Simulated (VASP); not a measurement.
Ta3N, 4 atoms in the cell. Symmetry: P-3m1, No. 164, trigonal system. Conventional cell: a = 3.121 Å, b = 3.121 Å, c = 7.450 Å, α = 90.00°, β = 90.00°, γ = 120.00°. Ta (site symmetry -3m) has 12 Ta at 3.03 to 3.12 Å and 2 N at 3.72 Å within 4.0 Å. Within 2.9 Å of Ta (site symmetry 3m) lie 3 N at 2.21 Å. N (site symmetry -3m) has 6 Ta at 2.21 Å within 2.9 Å.  This cell differs from its parent crystal: strain +0.040 along x and y, +0.000 along z.

```yaml
Program: VASP 6.6.1
Task: single point
Functional: PBEsol
Potentials_or_basis: VASP PAW PBE potentials, release 64 (Ta_pv, N)
Cutoff: 520 eV
k_mesh: 18 × 18 × 8
Occupations: gaussian, width 0.15 eV
Spin: no spin polarisation
Dipole_correction: no
Further_INCAR_settings: ALGO = Fast; EDIFF = 1e-06; NBANDS = 27
```

Potentials or basis: VASP PAW PBE potentials, release 64 (Ta_pv, N).

Command:

```sh
$ cat potpaw_PBE.64/Ta_pv/POTCAR potpaw_PBE.64/N/POTCAR > POTCAR
$ mpirun -np 1 vasp_std > vasp.out
```

Hardware: 1 thread of Oxide Virtual Turin-like Processor, on a shared host.

**Question.** Estimate the wall time of this run.

**Answer.** Run time: 9.7 min on 1 thread of Oxide Virtual Turin-like Processor (shared host), peak memory 0.42 GiB. Counts: scf iterations 15, k points 266.
